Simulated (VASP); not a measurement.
# Ni (Fm-3m) in VASP: further runs, part 2 of 2

VASP 6.6.1.

**3. Single point, PBE, collinear spin, ferromagnetic start (volume scaled by 1.06)**

The input, INCAR:

```
PREC = Accurate ; ENCUT = 520
EDIFF = 1E-7 ; ISMEAR = -1
SIGMA = 0.05 ; LREAL = False
LASPH = True ; NELM = 150
ALGO = Normal ; ISIF = 2
LWAVE = False ; LCHARG = False
ISPIN = 2 ; MAGMOM = 1
LORBIT = 11 ; LMAXMIX = 4
GGA = PE ; NBANDS = 15
```

The input, KPOINTS:

```
Automatic mesh
0
Gamma
  13 13 13
```

The input, POSCAR:

```
Ni
1.0
    0.0000000000      1.7716516424      1.7716516424
    1.7716516424      0.0000000000      1.7716516424
    1.7716516424      1.7716516424      0.0000000000
Ni
1
Direct
    0.0000000000      0.0000000000      0.0000000000
```

Potentials or basis: VASP PAW PBE potentials, release 64 (Ni).

Command:

```sh
$ cat potpaw_PBE.64/Ni/POTCAR > POTCAR
$ mpirun -np 1 vasp_std > vasp.out
```

OUTCAR:

```text
PREC = Accurate
   ENCUT = 520
   EDIFF = 1E-7
   ISMEAR = -1
   LREAL = False
   LASPH = True
   NELM = 150
   ISIF = 2
   ISPIN = 2
   LORBIT = 11
   GGA = PE

 ion  position               nearest neighbor table
   1  0.000  0.000  0.000-

  LATTYP: Found a face centered cubic cell.
 ALAT       =     3.5433032848

  Lattice vectors:

 A1 = (   0.0000000000,   1.7716516424,   1.7716516424)
 A2 = (   1.7716516424,   0.0000000000,   1.7716516424)
 A3 = (   1.7716516424,   1.7716516424,   0.0000000000)

Analysis of symmetry for initial positions (statically):
=====================================================================
 Subroutine PRICEL returns:
 Original cell was already a primitive cell.

 Routine SETGRP: Setting up the symmetry group for a
 face centered cubic supercell.

 Subroutine GETGRP returns: Found 48 space group operations
 (whereof 48 operations were pure point group operations)
 out of a pool of 48 trial point group operations.

The static configuration has the point symmetry O_h .

Analysis of symmetry for dynamics (positions and initial velocities):
=====================================================================
 Subroutine PRICEL returns:
 Original cell was already a primitive cell.

 Routine SETGRP: Setting up the symmetry group for a
 face centered cubic supercell.

 Subroutine GETGRP returns: Found 48 space group operations
 (whereof 48 operations were pure point group operations)
 out of a pool of 48 trial point group operations.

The dynamic configuration has the point symmetry O_h .

Analysis of structural, dynamic, and magnetic symmetry:
=====================================================================
 Subroutine PRICEL returns:
 Original cell was already a primitive cell.

 Routine SETGRP: Setting up the symmetry group for a
 face centered cubic supercell.

 Subroutine GETGRP returns: Found 48 space group operations
 (whereof 48 operations were pure point group operations)
 out of a pool of 48 trial point group operations.

The overall configuration has the point symmetry O_h .

 Subroutine INISYM returns: Found 48 space group operations
 (whereof 48 operations are pure point group operations),
 and found     1 'primitive' translations

----------------------------------------------------------------------------------------

                                     Primitive cell

  volume of cell :      11.1215

  direct lattice vectors                    reciprocal lattice vectors
     0.000000000  1.771651642  1.771651642    -0.282222525  0.282222525  0.282222525
     1.771651642  0.000000000  1.771651642     0.282222525 -0.282222525  0.282222525
     1.771651642  1.771651642  0.000000000     0.282222525  0.282222525 -0.282222525

  length of vectors
     2.505493780  2.505493780  2.505493780     0.488823752  0.488823752  0.488823752

  position of ions in fractional coordinates (direct lattice)
     0.000000000  0.000000000  0.000000000

  ion indices of the primitive-cell ions
   primitive index   ion index
                 1           1

----------------------------------------------------------------------------------------

 KPOINTS: Automatic mesh

Automatic generation of k-mesh.
 Grid dimensions read from file:
 generate k-points for:   13   13   13

 Generating k-lattice:

  Cartesian coordinates                     Fractional coordinates (reciprocal lattice)
[... 63 lines left out ...]
   NSW    =      0    number of steps for IOM
   IBRION =     -1    ionic relax: 0-MD 1-quasi-New 2-CG
   NFREE  =      0    steps in history (QN), initial steepest desc. (CG)
   ISIF   =      2    stress and relaxation
   ISYM   =      2    0-nonsym 1-usesym 2-fastsym
   POTIM  = 0.5000    time-step for ionic-motion
   TEBEG  =    0.0;   TEEND  =   0.0 temperature during run
   PSTRESS=    0.0 pullay stress
   NELECT =      10.0000    total number of electrons
   NUPDOWN=      -1.0000    fix difference up-down
   EMIN   =  10.00;   EMAX   =-10.00  energy-range for DOS
   EFERMI =   0.00;   METHOD = LEGACY
   ISMEAR =    -1;   SIGMA  =   0.05  broadening in eV -4-tet -1-fermi 0-gaus
   EFERMI_NEDOS =   21; number of points for ismear=-14 and -15
   IALGO  =     38    algorithm
   IMIX   =      4    mixing-type and parameters
     AMIX     =   0.40;   BMIX     =  1.00
     AMIX_MAG =   1.60;   BMIX_MAG =  1.00
  volume/ion in A,a.u.               =      11.12        75.05
  Fermi-wavevector in a.u.,A,eV,Ry     =   1.580107  2.985969 33.970185  2.496738
  Thomas-Fermi vector in A             =   2.680385
   LORBIT       =     11    0 simple, 1 ext, 2 COOP (PROOUT), +10 PAW based schemes
   GGA     = PE    functional components
   LHFCALC =     F    Hartree Fock is set to
   AEXX    =    0.0000 exact exchange contribution
   IVDW    =     0    specifies the selected vdW correction
   LEPSILON=     F    determine dielectric tensor
   LRPA    =     F    only Hartree local field effects (RPA)
 spin polarized calculation
  energy-cutoff  :      520.00
  volume of cell :       11.12
 maximum number of plane-waves:       310
   NGX =  9   NGY =  9   NGZ =  9

 number of electron      10.0000009 magnetization       0.6270328

 Free energy of the ion-electron system (eV)
  ---------------------------------------------------
  ext. energy  EPLUGINS =         0.00000000
  ---------------------------------------------------
  free energy    TOTEN  =        -5.47700093 eV

  energy without entropy =       -5.46328508  energy(sigma->0) =       -5.47014301

 E-fermi :   9.0741     XC(G=0): -13.1262

 val. band max:        9.0693423733   @ k =  -0.3846   0.0769   0.0000
 cond. band min:       9.0817841546   @ k =   0.3846   0.3846   0.0000
 fundamental gap:      0.0124417813
 Fermi energy:         9.0741003999

 spin component 1

 k-point     1 :       0.0000    0.0000    0.0000
  band No.  band energies     occupation
      1       0.2097      1.00000
      2       6.6906      1.00000
      3       6.6906      1.00000
      4       6.6906      1.00000
      5       7.8343      1.00000
      6       7.8343      1.00000
      7      32.6024      0.00000
      8      36.2945      0.00000
      9      36.2945      0.00000
     10      36.2945      0.00000
     11      39.1633      0.00000
     12      39.1633      0.00000
     13      39.1633      0.00000
     14      42.1796      0.00000
[... 403 lines left out ...]
      4       7.0908      1.00000
      5       8.4879      0.99999
      6       9.8718      0.00000
      7      16.7970      0.00000
      8      27.6286      0.00000
      9      29.2224      0.00000
     10      31.3587      0.00000
     11      41.2584      0.00000
     12      41.4575      0.00000
     13      44.3264      0.00000
     14      47.5720      0.00000
     15      55.0898      0.00000

 [... further k-points ...]

 spin component 2

 k-point     1 :       0.0000    0.0000    0.0000
  band No.  band energies     occupation
      1       0.1757      1.00000
      2       7.4451      1.00000
      3       7.4451      1.00000
      4       7.4451      1.00000
      5       8.4170      1.00000
      6       8.4170      1.00000
      7      32.4414      0.00000
      8      36.2783      0.00000
      9      36.2783      0.00000
     10      36.2783      0.00000
     11      39.2645      0.00000
     12      39.2645      0.00000
     13      39.2645      0.00000
     14      42.0536      0.00000
[... 403 lines left out ...]
      4       7.7277      1.00000
      5       9.2374      0.03677
      6      10.3329      0.00000
      7      17.0562      0.00000
      8      27.6582      0.00000
      9      29.2956      0.00000
     10      31.4048      0.00000
     11      41.2304      0.00000
     12      41.4835      0.00000
     13      44.3747      0.00000
     14      47.7282      0.00000
     15      56.4453      0.00000

 [... further k-points ...]
[... 5 lines left out ...]
  --------------------------------------------------------------------------------------
  -------------------------------------------------------------------------------------
  Total       -0.2785251     -0.2785251     -0.2785251      0.0000000      0.0000000      0.0000000
  in kB      -40.1245269    -40.1245269    -40.1245269      0.0000000      0.0000000      0.0000000
  external PRESSURE =     -40.1245269 kB  Pullay stress =       0.0000000 kB

 VOLUME and BASIS-vectors are now :
 -----------------------------------------------------------------------------
  energy-cutoff  :      520.00
  volume of cell :       11.12
      direct lattice vectors                 reciprocal lattice vectors
     0.000000000  1.771651642  1.771651642    -0.282222525  0.282222525  0.282222525
     1.771651642  0.000000000  1.771651642     0.282222525 -0.282222525  0.282222525
     1.771651642  1.771651642  0.000000000     0.282222525  0.282222525 -0.282222525

 POSITION                                       TOTAL-FORCE (eV/Angst)
 -----------------------------------------------------------------------------------
      0.00000      0.00000      0.00000        -0.000000      0.000000     -0.000000
 -----------------------------------------------------------------------------------
    total drift:                               -0.000000     -0.000000     -0.000000

  FREE ENERGIE OF THE ION-ELECTRON SYSTEM (eV)
  ---------------------------------------------------
  free  energy   TOTEN  =        -5.4770009313 eV

  energy  without entropy=       -5.4632850833  energy(sigma->0) =       -5.47014301

 total charge

# of ion       s       p       d       tot
------------------------------------------
    1        0.488   0.478   8.305   9.272

 magnetization (x)

# of ion       s       p       d       tot
------------------------------------------
    1       -0.006  -0.024   0.670   0.640
```

OSZICAR:

```text
N       E                     dE             d eps       ncg     rms          rms(c)
DAV:   1     0.328510634898E+02    0.32851E+02   -0.41848E+03  5310   0.857E+02
DAV:   2    -0.504867048679E+01   -0.37900E+02   -0.35115E+02  5796   0.161E+02
DAV:   3    -0.648586297985E+01   -0.14372E+01   -0.14305E+01  6076   0.311E+01
DAV:   4    -0.649496607589E+01   -0.91031E-02   -0.90998E-02  6234   0.234E+00
DAV:   5    -0.649508939387E+01   -0.12332E-03   -0.12331E-03  6210   0.242E-01    0.973E+00
DAV:   6    -0.584771445388E+01    0.64737E+00   -0.13857E+01  7287   0.408E+01    0.615E+00
DAV:   7    -0.549362371769E+01    0.35409E+00   -0.25235E+00  6896   0.156E+01    0.183E+00
DAV:   8    -0.548008107045E+01    0.13543E-01   -0.22351E-02  6103   0.101E+00    0.927E-01
DAV:   9    -0.547753048786E+01    0.25506E-02   -0.19252E-03  8320   0.269E-01    0.246E-01
DAV:  10    -0.547700511129E+01    0.52538E-03   -0.54590E-04  8335   0.126E-01    0.324E-02
DAV:  11    -0.547700032610E+01    0.47852E-05   -0.20584E-05  7370   0.283E-02    0.322E-02
DAV:  12    -0.547700114318E+01   -0.81707E-06   -0.11549E-06  7254   0.695E-03    0.369E-03
DAV:  13    -0.547700095310E+01    0.19008E-06   -0.71911E-08  5046   0.259E-03    0.159E-03
DAV:  14    -0.547700093132E+01    0.21773E-07   -0.44087E-09  3752   0.671E-04
   1 F= -.54770009E+01 E0= -.54701430E+01  d E =-.137158E-01  mag=     0.6270
```

stdout:

```text
POSCAR found type information on POSCAR Ni
 POSCAR found :  1 types and       1 ions
 scaLAPACK will be used
 LDA part: xc-table for (Slater+PW92), standard interpolation
 POSCAR, INCAR and KPOINTS ok, starting setup
 FFT: planning ... GRIDC
 FFT: planning ... GRID_SOFT
 FFT: planning ... GRID
 WAVECAR not read
 entering main loop
```

Wall time 28 s (1 thread of AMD EPYC 7R13 (Zen 3), shared host); peak memory 0.11 GiB.

Results:

- Free energy: -5.4770 eV
- Pressure: -4.0 GPa
- Net moment: 0.63 μB per cell
- Site moments: Ni +0.64 μB
- Valence electrons inside the program's atomic spheres: Ni 9.27

Caveat: the cell differs from its parent crystal (volume scaled by 1.06).

**4. Single point, PBEsol**

This run uses another cell than the first one, of 10.49 Å³/atom, 0.980 times its volume.

The input, INCAR:

```
  PREC = Accurate
  ENCUT = 520
  EDIFF = 1E-6
  ISMEAR = -1
  SIGMA = 0.05
  LREAL = F
  LASPH = T
  NELM = 80
  ALGO = Normal
  ISIF = 2
  LWAVE = F
  LCHARG = F
  GGA = PS
  NBANDS = 11
```

The input, KPOINTS:

```
regular mesh
0
Gamma
  13 13 13
```

The input, POSCAR:

```
Ni
1.0
    0.0000000000      1.7375729330      1.7375729330
    1.7375729330      0.0000000000      1.7375729330
    1.7375729330      1.7375729330      0.0000000000
Ni
1
Direct
    0.0000000000      0.0000000000      0.0000000000
```

Potentials or basis: VASP PAW PBE potentials, release 64 (Ni).

Command:

```sh
$ cat potpaw_PBE.64/Ni/POTCAR > POTCAR
$ mpirun -np 1 vasp_std > vasp.out
```

OUTCAR:

```text
PREC = Accurate
   ENCUT = 520
   EDIFF = 1E-6
   ISMEAR = -1
   LREAL = F
   LASPH = T
   NELM = 80
   ISIF = 2
   GGA = PS

 ion  position               nearest neighbor table
   1  0.000  0.000  0.000-

  LATTYP: Found a face centered cubic cell.
 ALAT       =     3.4751458660

  Lattice vectors:

 A1 = (   0.0000000000,   1.7375729330,   1.7375729330)
 A2 = (   1.7375729330,   0.0000000000,   1.7375729330)
 A3 = (   1.7375729330,   1.7375729330,   0.0000000000)

Analysis of symmetry for initial positions (statically):
=====================================================================
 Subroutine PRICEL returns:
 Original cell was already a primitive cell.

 Routine SETGRP: Setting up the symmetry group for a
 face centered cubic supercell.

 Subroutine GETGRP returns: Found 48 space group operations
 (whereof 48 operations were pure point group operations)
 out of a pool of 48 trial point group operations.

The static configuration has the point symmetry O_h .

Analysis of symmetry for dynamics (positions and initial velocities):
[... 160 lines left out ...]
 val. band max:        9.5367640512   @ k =  -0.3846   0.3846   0.1538
 cond. band min:       9.5519640884   @ k =   0.4615   0.1538   0.0000
 fundamental gap:      0.0152000373
 Fermi energy:         9.5473201159

 k-point     1 :       0.0000    0.0000    0.0000
  band No.  band energies     occupation
      1       0.3884      2.00000
      2       7.5749      2.00000
      3       7.5749      2.00000
      4       7.5749      2.00000
      5       8.7538      2.00000
      6       8.7538      2.00000
      7      33.6581      0.00000
      8      37.8384      0.00000
      9      37.8384      0.00000
     10      37.8384      0.00000
     11      40.9472      0.00000
[... 309 lines left out ...]
 k-point    24 :       0.4615    0.1538    0.0000
  band No.  band energies     occupation
      1       5.2132      2.00000
      2       6.9899      2.00000
      3       7.5170      2.00000
      4       7.9577      2.00000
      5       9.5520      0.95359
      6      10.8163      0.00000
      7      17.9775      0.00000
      8      28.8998      0.00000
      9      30.6741      0.00000
     10      32.8405      0.00000
     11      42.9510      0.00000

 [... further k-points ...]
[... 5 lines left out ...]
  --------------------------------------------------------------------------------------
  -------------------------------------------------------------------------------------
  Total       -0.2212791     -0.2212791     -0.2212791     -0.0000000     -0.0000000      0.0000000
  in kB      -33.7902904    -33.7902904    -33.7902904     -0.0000000     -0.0000000      0.0000000
  external PRESSURE =     -33.7902904 kB  Pullay stress =       0.0000000 kB

 VOLUME and BASIS-vectors are now :
 -----------------------------------------------------------------------------
  energy-cutoff  :      520.00
  volume of cell :       10.49
      direct lattice vectors                 reciprocal lattice vectors
     0.000000000  1.737572933  1.737572933    -0.287757705  0.287757705  0.287757705
     1.737572933  0.000000000  1.737572933     0.287757705 -0.287757705  0.287757705
     1.737572933  1.737572933  0.000000000     0.287757705  0.287757705 -0.287757705

 POSITION                                       TOTAL-FORCE (eV/Angst)
 -----------------------------------------------------------------------------------
      0.00000      0.00000      0.00000        -0.000000     -0.000000     -0.000000
 -----------------------------------------------------------------------------------
    total drift:                                0.000000     -0.000000     -0.000000

  FREE ENERGIE OF THE ION-ELECTRON SYSTEM (eV)
  ---------------------------------------------------
  free  energy   TOTEN  =        -6.0939620983 eV

  energy  without entropy=       -6.0665510085  energy(sigma->0) =       -6.08025655
```

It took 6.6 s on 1 thread of Intel Xeon 6975P-C, shared host; peak memory 0.12 GiB.

Results:

| Quantity | Value |
| --- | --- |
| Free energy | -6.0940 eV |
| Pressure | -3.4 GPa |
| Band gap on the k mesh | zero (band 5 reaches 9.69 eV, above the bottom of band 6 at 8.70 eV) |

Caveat: the PAW data sets were made with another functional, which shifts forces and pressure a little; the run has no spin polarisation.

**5. The runs side by side**

```tsv
level	spin	cell	gap on the mesh (eV)	pressure (GPa)	moment (μB)
PBE	collinear, ferromagnetic start	a = 2.474 Å, angles 60.0°, 1 atom	none	3.5	0.62
PBE	collinear, ferromagnetic start	a = 2.505 Å, angles 60.0°, 1 atom	none	-4.0	0.63
PBEsol	off	a = 2.457 Å, angles 60.0°, 1 atom	none	-3.4	-
```

Alike in all rows: task single point; potentials or basis VASP PAW PBE potentials, release 64 (Ni); k mesh 13 × 13 × 13; cutoff (eV) 520; smearing fermi-dirac 0.05 eV.

Caveats: the PAW data sets were made with another functional, which shifts forces and pressure a little (some runs).

Absolute energies hang on the potentials; compare differences alone.
